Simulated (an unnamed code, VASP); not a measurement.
## One calculation of Y2Si3O, two programs

```xyz
6
Lattice="3.5040 0.0000 0.0000 0.0000 3.5040 0.0000 0.0000 0.0000 7.6866" Properties=species:S:1:pos:R:3 pbc="T T T"
Y     0.0000    1.7520    5.6668
Y     1.7520    0.0000    2.0198
Si    1.7520    1.7520    0.0000
Si    0.0000    1.7520    2.9009
Si    1.7520    0.0000    4.7857
O     0.0000    0.0000    0.0000
```

Change from the starting cell: species swapped into the Hf2CuSb3 type (P-4m2, No. 115).

Alike in both runs: task relaxation of cell and atoms; functional PBE; k mesh 6 × 6 × 2; occupations gaussian, width 0.1 eV; no spin polarisation.

|  | VASP | unnamed code |
| --- | --- | --- |
| version | VASP 6.6.1 | unnamed code |
| potentials or method | VASP PAW PBE potentials, release 64 (Y_sv, Si, O) | scalar-relativistic, plane waves, PAW |
| plane-wave cutoff (eV) | 600 | 420 |
| valence electrons in the cell | 40 | 40 |

|  | VASP | unnamed code | unnamed code less VASP |
| --- | --- | --- | --- |
| gap on the k mesh at the Fermi level, each at its own relaxed structure (eV) | none | none | - |
| relaxed volume (Å³/atom) | 17.91 | 17.91 | +0.003 |
| relaxed length of the cell vector where the two differ most in proportion (Å) | 9.398 | 9.426 | +0.0276 |

A gap of «none» marks a metal or a gap that the smearing closes.

The k mesh is coarse, so the values compare programs but aren't converged.

Run times:

|  | VASP | unnamed code |
| --- | --- | --- |
| wall time | not given | 46 s |
| run on | 1 core | 1 thread |
| processor | Intel Xeon 8259CL | Intel Xeon Platinum 8488C (Sapphire Rapids) |
| launch command | `mpirun -np 1 vasp_std > vasp.out` | `dft run input.yaml --threads 1 --pin off --max-ram 2560MiB --backend cpu --events-out ev --progress --plain --runs-dir out` |

Each run was timed once on a host shared with other jobs, which can slow it. The unnamed code's time covers its whole relaxation, of 14 steps. The unnamed code was a development build. These times show the scale of the cost.
